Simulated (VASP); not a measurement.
# AlAs in VASP: a series of runs

Runs on AlAs. Level: PBE+D3(BJ). Tasks: single point.

Everything below comes from runs of VASP 6.6.1. Logs are shortened: lines on timing, memory, paths and dates and some standing lists are left out, and cuts for length are marked.

## (1) The cell of the first run

The cell holds a slab with vacuum, 4 atoms: a = 4.038 Å, b = 4.038 Å, c = 18.417 Å, α = 90.00°, β = 90.00°, γ = 120.00°.

## (2) Single point, PBE+D3(BJ) (layers slid over each other)

File INCAR:

```
  PREC = Accurate
  ENCUT = 400
  EDIFF = 1E-6
  ISMEAR = 0
  SIGMA = 0.05
  LREAL = F
  LASPH = T
  NELM = 120
  ALGO = Normal
  ISIF = 2
  LWAVE = F
  LCHARG = F
  LDIPOL = T
  IDIPOL = 3
  DIPOL = 0.5 0.5 0.372
  GGA = PE
  IVDW = 12
  NBANDS = 16
  GGA_COMPAT = F
  NELMDL = -8
```

File KPOINTS:

```
Automatic mesh
0
Gamma
  9 9 1
```

File POSCAR:

```
AlAs
1.0
    4.0381638309      0.0000000000      0.0000000000
   -2.0190819154      3.4971524622      0.0000000000
    0.0000000000      0.0000000000     18.4172773539
Al As
2 2
Direct
    0.3333333333      0.6666666667      0.2692384212
    0.8888888889      0.4444444444      0.4988401476
    0.6666666667      0.3333333333      0.2443357894
    0.5555555556      0.7777777778      0.4739375158
```

Potentials or basis: VASP PAW PBE potentials, release 64 (Al, As).

Run with:

```sh
$ cat potpaw_PBE.64/Al/POTCAR potpaw_PBE.64/As/POTCAR > POTCAR
$ mpirun -np 1 vasp_std > vasp.out
```

OUTCAR:

```text
PREC = Accurate
   ENCUT = 400
   EDIFF = 1E-6
   ISMEAR = 0
   LREAL = F
   LASPH = T
   NELM = 120
   ISIF = 2
   GGA = PE
   IVDW = 12
   NELMDL = -8
 IVDW          = 12

 ion  position               nearest neighbor table
   1  0.333  0.667  0.269-   3 2.38   3 2.38   3 2.38
   2  0.889  0.444  0.499-   4 2.38   4 2.38   4 2.38
   3  0.667  0.333  0.244-   1 2.38   1 2.38   1 2.38
   4  0.556  0.778  0.474-   2 2.38   2 2.38   2 2.38

  LATTYP: Found a hexagonal cell.
 ALAT       =     4.0381638309
 C/A-ratio  =     4.5608048918

  Lattice vectors:

 A1 = (   4.0381638309,   0.0000000000,   0.0000000000)
 A2 = (  -2.0190819154,   3.4971524622,   0.0000000000)
 A3 = (   0.0000000000,   0.0000000000,  18.4172773539)

Analysis of symmetry for initial positions (statically):
=====================================================================
 Subroutine PRICEL returns:
 Original cell was already a primitive cell.

 Routine SETGRP: Setting up the symmetry group for a
 hexagonal supercell.

 Subroutine GETGRP returns: Found  2 space group operations
 (whereof  2 operations were pure point group operations)
 out of a pool of 24 trial point group operations.

The static configuration has the point symmetry C_1h.

Analysis of symmetry for dynamics (positions and initial velocities):
=====================================================================
 Subroutine PRICEL returns:
 Original cell was already a primitive cell.

 Routine SETGRP: Setting up the symmetry group for a
 hexagonal supercell.

 Subroutine GETGRP returns: Found  2 space group operations
 (whereof  2 operations were pure point group operations)
 out of a pool of 24 trial point group operations.

The dynamic configuration has the point symmetry C_1h.

 Subroutine INISYM returns: Found  2 space group operations
 (whereof  2 operations are pure point group operations),
 and found     1 'primitive' translations

----------------------------------------------------------------------------------------

                                     Primitive cell

  volume of cell :     260.0902

  direct lattice vectors                    reciprocal lattice vectors
     4.038163831  0.000000000  0.000000000     0.247637303  0.142973464  0.000000000
    -2.019081915  3.497152462  0.000000000     0.000000000  0.285946927  0.000000000
     0.000000000  0.000000000 18.417277354     0.000000000  0.000000000  0.054296842

  length of vectors
     4.038163831  4.038163831 18.417277354     0.285946927  0.285946927  0.054296842

  position of ions in fractional coordinates (direct lattice)
     0.333333333  0.666666667  0.269238421
     0.888888889  0.444444444  0.498840148
     0.666666667  0.333333333  0.244335789
     0.555555556  0.777777778  0.473937516

  ion indices of the primitive-cell ions
   primitive index   ion index
                 1           1
                 2           2
                 3           3
                 4           4

----------------------------------------------------------------------------------------

 KPOINTS: Automatic mesh

Automatic generation of k-mesh.
 Grid dimensions read from file:
 generate k-points for:    9    9    1

 Generating k-lattice:

  Cartesian coordinates                     Fractional coordinates (reciprocal lattice)
     0.027515256  0.015885940  0.000000000     0.111111111  0.000000000  0.000000000
     0.000000000  0.031771881  0.000000000     0.000000000  0.111111111  0.000000000
     0.000000000  0.000000000  0.054296842     0.000000000  0.000000000  1.000000000

  Length of vectors
     0.031771881  0.031771881  0.054296842

  Shift w.r.t. Gamma in fractional coordinates (k-lattice)
     0.000000000  0.000000000  0.000000000

 Subroutine IBZKPT returns following result:
 ===========================================

 Found     25 irreducible k-points:

 Following reciprocal coordinates:
            Coordinates               Weight
  0.000000  0.000000  0.000000      1.000000
  0.111111 -0.000000  0.000000      2.000000
  0.000000  0.111111  0.000000      4.000000
  0.222222 -0.000000  0.000000      2.000000
  0.000000  0.222222  0.000000      4.000000
  0.333333  0.000000  0.000000      2.000000
[... 16 lines left out ...]
 -0.222222 -0.444444  0.000000      4.000000
  0.444444  0.333333  0.000000      4.000000
   k-points           NKPTS =     25   k-points in BZ     NKDIM =     25   number of bands    NBANDS=     16
   number of dos      NEDOS =    301   number of ions     NIONS =      4
   total plane-waves  NPLWV =  94080
   dimension x,y,z NGX =    28 NGY =   28 NGZ =  120
   dimension x,y,z NGXF=    56 NGYF=   56 NGZF=  240
   ions per type =               2   2
   NGX,Y,Z   is equivalent  to a cutoff of  11.53, 11.53, 10.83 a.u.
   NGXF,Y,Z  is equivalent  to a cutoff of  23.05, 23.05, 21.66 a.u.
 SYSTEM =  unknown system
   PREC   = accura    normal or accurate (medium, high low for compatibility)
   ISTART =      0    job   : 0-new  1-cont  2-samecut
   ICHARG =      2    charge: 1-file 2-atom 10-const
   ISPIN  =      1    spin polarized calculation?
   LNONCOLLINEAR =      F non collinear calculations
   LSORBIT =      F    spin-orbit coupling
   LASPH  =      T    aspherical Exc in radial PAW
   ENCUT  =  400.0 eV  29.40 Ry    5.42 a.u.   6.59  6.59 30.03*2*pi/ulx,y,z
   NELM   =    120;   NELMIN=  2; NELMDL= -8     # of ELM steps
   EDIFF  = 0.1E-05   stopping-criterion for ELM
   LREAL  =      F    real-space projection
   EDIFFG = 0.1E-04   stopping-criterion for IOM
   NSW    =      0    number of steps for IOM
   IBRION =     -1    ionic relax: 0-MD 1-quasi-New 2-CG
   NFREE  =      0    steps in history (QN), initial steepest desc. (CG)
   ISIF   =      2    stress and relaxation
   ISYM   =      2    0-nonsym 1-usesym 2-fastsym
   POTIM  = 0.5000    time-step for ionic-motion
   TEBEG  =    0.0;   TEEND  =   0.0 temperature during run
   PSTRESS=    0.0 pullay stress
   NELECT =      16.0000    total number of electrons
   NUPDOWN=      -1.0000    fix difference up-down
   EMIN   =  10.00;   EMAX   =-10.00  energy-range for DOS
   EFERMI =   0.00;   METHOD = LEGACY
   ISMEAR =     0;   SIGMA  =   0.05  broadening in eV -4-tet -1-fermi 0-gaus
   EFERMI_NEDOS =   21; number of points for ismear=-14 and -15
   IALGO  =     38    algorithm
   IMIX   =      4    mixing-type and parameters
     AMIX     =   0.40;   BMIX     =  1.00
     AMIX_MAG =   1.60;   BMIX_MAG =  1.00
  volume/ion in A,a.u.               =      65.02       438.79
  Fermi-wavevector in a.u.,A,eV,Ry     =   0.646259  1.221253  5.682489  0.417651
  Thomas-Fermi vector in A             =   1.714184
   LORBIT       =      0    0 simple, 1 ext, 2 COOP (PROOUT), +10 PAW based schemes
   GGA     = PE    functional components
   LHFCALC =     F    Hartree Fock is set to
   AEXX    =    0.0000 exact exchange contribution
   IVDW    =    12    specifies the selected vdW correction
   LEPSILON=     F    determine dielectric tensor
   LRPA    =     F    only Hartree local field effects (RPA)
 non-spin polarized calculation
 Gauss-broadening in eV      SIGMA  =   0.05
  energy-cutoff  :      400.00
  volume of cell :      260.09
 maximum number of plane-waves:      4789
   NGX = 13   NGY = 13   NGZ = 61

 number of electron      15.9999999 magnetization

 dipolmoment           0.000000      0.000000     -0.141229 electrons x Angstroem

 Free energy of the ion-electron system (eV)
  ---------------------------------------------------
  ext. energy  EPLUGINS =         0.00000000
  ---------------------------------------------------
  free energy    TOTEN  =       -16.81999825 eV

  energy without entropy =      -16.81999825  energy(sigma->0) =      -16.81999825

 E-fermi :  -1.4100     XC(G=0):  -4.0876

 val. band max:       -1.6414489759   @ k =   0.3333   0.3333   0.0000
 cond. band min:      -0.7130278528   @ k =   0.0000   0.0000   0.0000
 fundamental gap:      0.9284211231
 Fermi energy:        -1.4100150269

 k-point     1 :       0.0000    0.0000    0.0000
  band No.  band energies     occupation
      1     -13.4629      2.00000
      2     -12.4542      2.00000
      3      -4.8961      2.00000
      4      -3.4416      2.00000
      5      -3.1136      2.00000
      6      -3.1053      2.00000
[... 8 lines left out ...]
     15       3.0997      0.00000
     16       3.1932      0.00000

 k-point     2 :       0.1111   -0.0000    0.0000
  band No.  band energies     occupation
      1     -13.3637      2.00000
      2     -12.3550      2.00000
      3      -4.8342      2.00000
      4      -4.0568      2.00000
      5      -3.3474      2.00000
      6      -3.2779      2.00000
[... 8 lines left out ...]
     15       2.9574      0.00000
     16       3.3639      0.00000

 k-point     3 :       0.0000    0.1111    0.0000
  band No.  band energies     occupation
      1     -13.3638      2.00000
      2     -12.3551      2.00000
      3      -4.8354      2.00000
      4      -4.0493      2.00000
      5      -3.3516      2.00000
      6      -3.2796      2.00000
[... 8 lines left out ...]
     15       3.1011      0.00000
     16       3.2678      0.00000

 k-point     4 :       0.2222   -0.0000    0.0000
  band No.  band energies     occupation
      1     -13.0856      2.00000
      2     -12.0768      2.00000
      3      -5.6190      2.00000
      4      -4.7062      2.00000
      5      -4.1629      2.00000
      6      -3.6458      2.00000
[... 8 lines left out ...]
     15       3.7220      0.00000
     16       3.8777      0.00000
[... 324 lines left out ...]
 k-point    22 :       0.3333    0.2222    0.0000
  band No.  band energies     occupation
      1     -12.2554      2.00000
      2     -11.2463      2.00000
      3      -7.4799      2.00000
      4      -6.4848      2.00000
      5      -5.4066      2.00000
      6      -4.4190      2.00000
[... 8 lines left out ...]
     15       4.4173      0.00000
     16       4.7576      0.00000

 k-point    23 :      -0.2222   -0.4444    0.0000
  band No.  band energies     occupation
      1     -12.2563      2.00000
      2     -11.2476      2.00000
      3      -7.4667      2.00000
      4      -6.4912      2.00000
      5      -5.4141      2.00000
      6      -4.4142      2.00000
[... 8 lines left out ...]
     15       4.3233      0.00000
     16       4.8961      0.00000

 k-point    24 :       0.4444    0.3333    0.0000
  band No.  band energies     occupation
      1     -12.2559      2.00000
      2     -11.2472      2.00000
      3      -7.4715      2.00000
      4      -6.4901      2.00000
      5      -5.4100      2.00000
      6      -4.4151      2.00000
[... 8 lines left out ...]
     15       4.2939      0.00000
     16       4.7605      0.00000

 [... further k-points ...]

------------------------ aborting loop because EDIFF is reached ----------------------------------------

 vacuum level on the upper side and lower side of the slab       (xc-potential included)        -0.888         0.859

 Edisp (eV)   -0.71030

 E8    (eV) :    -0.3186

  FORCE on cell =-STRESS in cart. coord.  units (eV):
  Direction    XX          YY          ZZ          XY          YZ          ZX
  --------------------------------------------------------------------------------------
  -------------------------------------------------------------------------------------
  Total       0.05318     0.19443    -0.82627    -0.12233    -0.08905    -0.15423
  in kB       0.32758     1.19769    -5.08988    -0.75353    -0.54852    -0.95007
  external pressure =       -1.19 kB  Pullay stress =        0.00 kB

 VOLUME and BASIS-vectors are now :
 -----------------------------------------------------------------------------
  energy-cutoff  :      400.00
  volume of cell :      260.09
      direct lattice vectors                 reciprocal lattice vectors
     4.038163831  0.000000000  0.000000000     0.247637303  0.142973464  0.000000000
    -2.019081915  3.497152462  0.000000000     0.000000000  0.285946927  0.000000000
     0.000000000  0.000000000 18.417277354     0.000000000  0.000000000  0.054296842

 POSITION                                       TOTAL-FORCE (eV/Angst)
 -----------------------------------------------------------------------------------
     -0.00000      2.33143      4.95864         0.028414      0.016405      0.191389
      2.69211      1.55429      9.18728        -0.013603     -0.007854     -0.078534
      2.01908      1.16572      4.50000         0.009585      0.005534      0.012344
      0.67303      2.72001      8.72864        -0.024396     -0.014085     -0.125199
 -----------------------------------------------------------------------------------
    total drift:                               -0.000067     -0.000039      0.000034

  FREE ENERGIE OF THE ION-ELECTRON SYSTEM (eV)
  ---------------------------------------------------
  free  energy   TOTEN  =       -17.5302977688 eV

  energy  without entropy=      -17.5302977688  energy(sigma->0) =      -17.53029777

 vacuum level on the upper side and lower side of the slab         2.184         4.013
```

It took 2 min on 1 thread of Intel Xeon 8481C, shared host; peak memory 0.32 GiB.

What came out:

| Property | Result |
| --- | --- |
| Free energy | -17.5303 eV |
| Largest force | 0.194 eV/Å |
| Band gap on the k mesh | 0.93 eV (least direct gap 1.07 eV) |
| Dispersion energy per atom | -0.178 eV |

Forces on the atoms (eV/Å):
```
Al   0.028  0.016  0.191
Al  -0.014 -0.008 -0.079
As   0.010  0.006  0.012
As  -0.024 -0.014 -0.125
```

Levels at points of the mesh, in eV from the valence-band top:
```tsv
k point	band 5	band 6	band 7	band 8	band 9	band 10	band 11	band 12
(0.00, 0.00, 0.00)	-1.47	-1.46	-0.47	-0.47	0.93	1.92	2.85	3.83
```

Caveat: the cell differs from its parent crystal (layers slid over each other).

## (3) Single point, PBE+D3(BJ) (layers slid over each other)

File INCAR:

```
SYSTEM = AlAs
  PREC = Accurate
  ENCUT = 400
  EDIFF = 1E-6
  ISMEAR = 0
  SIGMA = 0.05
  LREAL = .False.
  LASPH = .True.
  NELM = 120
  ALGO = Normal
  ISIF = 2
  LWAVE = .False.
  LCHARG = .False.
  LDIPOL = .True.
  IDIPOL = 3
  DIPOL = 0.5 0.5 0.372
  GGA = PE
  IVDW = 12
  NBANDS = 16
  GGA_COMPAT = .False.
  NELMDL = -8
```

File KPOINTS:

```
regular mesh
0
Gamma
  9 9 1
  0 0 0
```

File POSCAR:

```
AlAs
1.0
    4.0381638309      0.0000000000      0.0000000000
   -2.0190819154      3.4971524622      0.0000000000
    0.0000000000      0.0000000000     18.4172773539
Al As
2 2
Direct
    0.3333333333      0.6666666667      0.2692384212
    1.1111111111      1.2222222222      0.4988401476
    0.6666666667      0.3333333333      0.2443357894
    0.7777777778      1.5555555556      0.4739375158
```

Potentials or basis: VASP PAW PBE potentials, release 64 (Al, As).

Run with:

```sh
$ cat potpaw_PBE.64/Al/POTCAR potpaw_PBE.64/As/POTCAR > POTCAR
$ mpirun -np 1 vasp_std > vasp.out
```

Run time: 1.9 min. Hardware: 1 thread of Intel Xeon 8481C, shared host; peak memory 0.32 GiB.

The run converged. Its results:

| Property | Result |
| --- | --- |
| Free energy | -17.4530 eV |
| Largest force | 0.115 eV/Å |
| Band gap on the k mesh | 0.92 eV (least direct gap 1.17 eV) |
| Dispersion energy per atom | -0.178 eV |

Forces in eV/Å, atoms in the order of the input:
```
Al   0.000  0.026  0.077
Al   0.000 -0.035  0.029
As   0.000 -0.080 -0.034
As   0.000  0.089 -0.072
```

Levels at points of the mesh, in eV from the valence-band top:
```
           k point  band 5  band 6  band 7  band 8  band 9  band 10  band 11  band 12
(0.00, 0.00, 0.00)   -1.41   -1.40   -0.66   -0.66    0.92     1.81     2.92     3.89
```

Caveat: the cell differs from its parent crystal (layers slid over each other).

## (4) Single point, PBE+D3(BJ) (layers slid over each other)

File INCAR:

```
SYSTEM = AlAs
ALGO     = Normal         ! electronic algorithm
DIPOL    = 0.5 0.5 0.372
EDIFF    = 1E-6           ! SCF threshold, eV
ENCUT    = 400            ! plane-wave cutoff, eV
GGA      = PE             ! functional
GGA_COMPAT= .FALSE.      
IDIPOL   = 3            
ISIF     = 2              ! what is computed and relaxed
ISMEAR   = 0              ! smearing method
IVDW     = 12             ! dispersion correction
LASPH    = .TRUE.         ! aspherical terms in the spheres
LCHARG   = .FALSE.        ! write CHGCAR
LDIPOL   = .TRUE.       
LREAL    = .FALSE.        ! projectors in reciprocal space
LWAVE    = .FALSE.        ! write WAVECAR
NBANDS   = 16             ! bands
NELM     = 120            ! most SCF steps
NELMDL   = -8           
PREC     = Accurate       ! precision mode
SIGMA    = 0.05           ! smearing width, eV
```

File KPOINTS:

```
k-points
0
G
  9 9 1
  0 0 0
```

File POSCAR:

```
AlAs
1.0
    4.0381638309      0.0000000000      0.0000000000
   -2.0190819154      3.4971524622      0.0000000000
    0.0000000000      0.0000000000     18.4172773539
Al As
2 2
Direct
    0.3333333333      0.6666666667      0.2692384212
    0.7777777778      0.5555555556      0.4988401476
    0.6666666667      0.3333333333      0.2443357894
    0.4444444444      0.8888888889      0.4739375158
```

Run with:

```sh
$ cat potpaw_PBE.64/Al/POTCAR potpaw_PBE.64/As/POTCAR > POTCAR
$ mpirun -np 1 vasp_std > vasp.out
```

Run time: 88 s. Hardware: 1 thread of Intel Xeon 8481C, shared host; peak memory 0.32 GiB.

It converged, with:

```yaml
Free_energy: -17.5233 eV
Largest_force: 0.186 eV/Å
Band_gap_on_the_k_mesh: 0.91 eV (least direct gap 1.18 eV)
Dispersion_energy_per_atom: -0.178 eV
```

Forces on the atoms (eV/Å):
```
Al   0.000  0.013  0.185
Al   0.000  0.009 -0.071
As   0.000  0.056  0.004
As   0.000 -0.079 -0.118
```

Levels at points of the mesh, in eV from the valence-band top:
```
           k point  band 4  band 5  band 6  band 7  band 8  band 9  band 10  band 11  band 12  band 13
(0.00, 0.00, 0.00)   -1.82   -1.49   -1.49   -0.49   -0.49    0.91     1.90     2.84     3.82     3.83
```

Caveat: the cell differs from its parent crystal (layers slid over each other).

## (5) Summary

```csv
cell,gap on the mesh (eV),largest force (eV/Å)
"as given, atomic positions A",0.93,0.19
"as given, atomic positions B",0.92,0.12
"as given, atomic positions C",0.91,0.19
```

Alike in all rows: task single point; level PBE+D3(BJ); potentials or basis VASP PAW PBE potentials, release 64 (Al, As); no spin polarisation; k mesh 9 × 9 × 1; cutoff (eV) 400; smearing gaussian 0.05 eV.

Total energies depend on the potentials used, so only differences within one code and one set of settings carry meaning.
